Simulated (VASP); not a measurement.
MnO2:

```
Mn O
1.0
     4.39830    0.00000    0.00000
     0.00000    4.39830    0.00000
     0.00000    0.00000    2.87300
Mn O
2 4
Direct
  0.00000 0.00000 0.00000
  0.50000 0.50000 0.50000
  0.30515 0.30515 0.00000
  0.19485 0.80515 0.50000
  0.69485 0.69485 0.00000
  0.80515 0.19485 0.50000
```

Base run:

| Quantity | Value |
| --- | --- |
| Program | VASP 6.6.1 |
| Functional | PBE |
| Potentials or basis | VASP PAW PBE potentials, release 64 (Mn_sv, O) |
| Cutoff | 600 eV |
| k mesh | 5 × 5 × 7 |
| Occupations | gaussian, width 0.3 eV |
| Spin | no spin polarisation |

Its results: band gap on the k mesh zero (band 27 reaches 6.93 eV, above the bottom of band 28 at 6.17 eV); pressure -7.5 GPa; largest force 0.264 eV/Å.

Question: The run is repeated on the same cell with these changes: occupations from gaussian, width 0.3 eV to fermi-dirac, width 0.01 eV. What comes out?

Answer: Band gap on the k mesh zero (band 27 reaches 6.93 eV, above the bottom of band 28 at 6.17 eV); pressure -8.1 GPa; largest force 0.322 eV/Å.

Caveats: the run has no spin polarisation; semilocal functionals often make such compounds metallic where correlation or magnetic order opens a gap, which also shifts bond lengths.

Timing: of two timed runs behind this (PBE single point; inputs of 6 atoms), the shorter needed 26 s of wall time and the longer 58 s, on one MPI rank of Intel Xeon 6975P-C (Granite Rapids) or Intel Xeon Platinum 8375C (Ice Lake). Launch command: `mpirun -np 1 vasp_std > vasp.out`. The hosts were shared, so the times are rough.
